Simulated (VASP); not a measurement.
Here is a VASP 6.6.1 calculation.

The input INCAR:

```
SYSTEM = AlGa14P16
ALGO     = Normal         ! electronic algorithm
EDIFF    = 1E-6           ! SCF threshold, eV
ENCUT    = 400            ! plane-wave cutoff, eV
GGA      = PE             ! functional
GGA_COMPAT= .False.      
ISIF     = 2              ! what is computed and relaxed
ISMEAR   = -1             ! smearing method
LASPH    = .True.         ! aspherical terms in the spheres
LCHARG   = .True.         ! write CHGCAR
LELF     = .True.         ! ELF
LREAL    = Auto         
LVHAR    = .True.       
LWAVE    = .False.        ! write WAVECAR
NBANDS   = 154            ! bands
NELECT   = 268.0        
NELM     = 120            ! most SCF steps
PREC     = Accurate       ! precision mode
SIGMA    = 0.01           ! smearing width, eV
```

File KPOINTS:

```
k-points
0
Gamma
  1 1 1
  0 0 0
```

POSCAR

```
AlGa14P16
1.0
   -5.4516250000      5.4516250000     -5.4516250000
    5.4516250000      5.4516250000      5.4516250000
    5.4516250000     -5.4516250000     -5.4516250000
Al Ga P
1 14 16
Direct
    0.2542138007      0.4944091760      0.2540903393
   -0.0002033794      0.2390690270      0.7462179448
    0.0001821546      0.5011378654      0.4994423619
   -0.0008952136      0.7474477318      0.2367460062
    0.2376895843      0.0003744279      0.7453255626
    0.2526571441      0.2548337922      0.4918640607
    0.2371227764      0.7472216583     -0.0009412403
    0.4993091992      0.0014288239      0.4990471022
    0.4919898742      0.2550417821      0.2522752804
    0.4997665425      0.5011188628      0.0000035519
    0.5079768939      0.7621620728      0.7610064639
    0.7453067050      0.0002814560      0.2374823639
    0.7468237084      0.2389314209     -0.0002776732
    0.7610440720      0.5082534302      0.7610128233
    0.7614276951      0.7620660242      0.5080581155
    0.0000767833      0.0007931891      0.7687000539
   -0.0013337113      0.2499175709      0.4967735879
    0.0014604998      0.4989071089      0.2487909264
   -0.0016348657      0.7698420574     -0.0020154210
    0.2484921208      0.0007295800      0.4966226866
    0.2344580461      0.2376770860      0.2343237886
    0.2490328066      0.4986615906      0.0012557112
    0.2483082133      0.7515249941      0.7499596282
    0.4967419925      0.0009485276      0.2483009053
    0.4972988181      0.2499144308     -0.0015802933
    0.5021221977      0.5028332193      0.7516387163
    0.5009266810      0.7523442184      0.5006491428
    0.7688076133      0.0003767277     -0.0001674754
    0.7500650161      0.2486106827      0.7498656166
    0.7518352724      0.5026752647      0.5020467439
    0.7501342285      0.7515504379      0.2483132227
```

Potentials or basis: VASP PAW PBE potentials, release 64 (Al, Ga_d, P).

Run with:

```bash
$ cat potpaw_PBE.64/Al/POTCAR potpaw_PBE.64/Ga_d/POTCAR potpaw_PBE.64/P/POTCAR > POTCAR
$ mpirun -np 1 vasp_gam > vasp.out
```

Predict the largest force.

0.025 eV/Å.

Forces on the atoms (eV/Å):
```
Al  -0.007 -0.005  0.018
Ga  -0.003 -0.004  0.000
Ga  -0.003 -0.002  0.002
Ga  -0.004 -0.002  0.001
Ga   0.006  0.000  0.012
Ga  -0.008  0.011  0.020
Ga  -0.001  0.000  0.007
Ga  -0.012 -0.015 -0.015
Ga   0.011 -0.011  0.015
Ga  -0.001 -0.005  0.001
Ga  -0.005  0.014 -0.001
Ga  -0.001  0.006  0.011
Ga  -0.004 -0.003  0.006
Ga   0.007  0.012 -0.016
Ga   0.018 -0.004  0.004
P   -0.017  0.009 -0.016
P    0.013 -0.005 -0.011
P    0.009  0.012 -0.007
P   -0.005 -0.010  0.012
P    0.009 -0.004 -0.003
P   -0.007 -0.005 -0.002
P    0.012  0.008 -0.007
P   -0.001 -0.008 -0.004
P   -0.008  0.008 -0.004
P   -0.003  0.012 -0.009
P    0.003 -0.013 -0.004
P    0.003  0.004  0.006
P    0.010 -0.015 -0.015
P    0.014  0.011  0.003
P   -0.013  0.003 -0.001
P   -0.009  0.000 -0.001
```

Caveat: the k points lie up to 0.81 Å⁻¹ apart, too coarse for converged energies, forces and pressures; the cell carries a net charge on a neutralising background, which shifts energy and pressure.

Run time: the PBE single point behind this (31 atoms in its input) took 3 min of wall time on one MPI rank of Intel Xeon (Emerald Rapids). The host was shared with other jobs.
